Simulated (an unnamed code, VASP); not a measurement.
## One calculation of MgSe, two programs

```
CELL_PARAMETERS angstrom
0.00000 2.82709 2.82709
2.82709 0.00000 2.82709
2.82709 2.82709 0.00000
ATOMIC_POSITIONS crystal
Mg 0.00000 0.00000 0.00000
Se 0.50000 0.50000 0.50000
```

Alike in both runs: task single point; functional BLYP; k mesh 8 × 8 × 8; occupations gaussian, width 0.05 eV; no spin polarisation.

```csv
,VASP,unnamed code
version,VASP 6.6.1,unnamed code
potentials or method,"VASP PAW PBE potentials, release 64 (Mg, Se)","scalar-relativistic, plane waves, PAW"
plane-wave cutoff (eV),600,420
valence electrons in the cell,8,26
```

The unnamed code gave:

* gap on the k mesh at the Fermi level (eV): 1.67
* least direct gap on the mesh (eV): 2.05
* pressure (GPa): -2.0

**Question.** Which values does VASP return?

**Answer.** gap on the k mesh at the Fermi level (eV): 1.65; least direct gap on the mesh (eV): 2.06; pressure (GPa): -2.0.

VASP's potentials were made for PBE, not for BLYP. VASP's potentials hold 8 valence electrons a cell and the unnamed code's 26, so a difference there can come from the potentials and not from the codes.

Time and hardware:

- unnamed code: 0.51 s of wall time on 4 threads of an Arm Neoverse V1, started by `dft run input.yaml --threads 4 --pin off --max-ram 8192MiB --backend cpu --events-out ev --progress --plain --runs-dir out`.

Each run was timed once on a shared host, so it is rough. A time includes anything else that the run computed. The unnamed code was a development build.
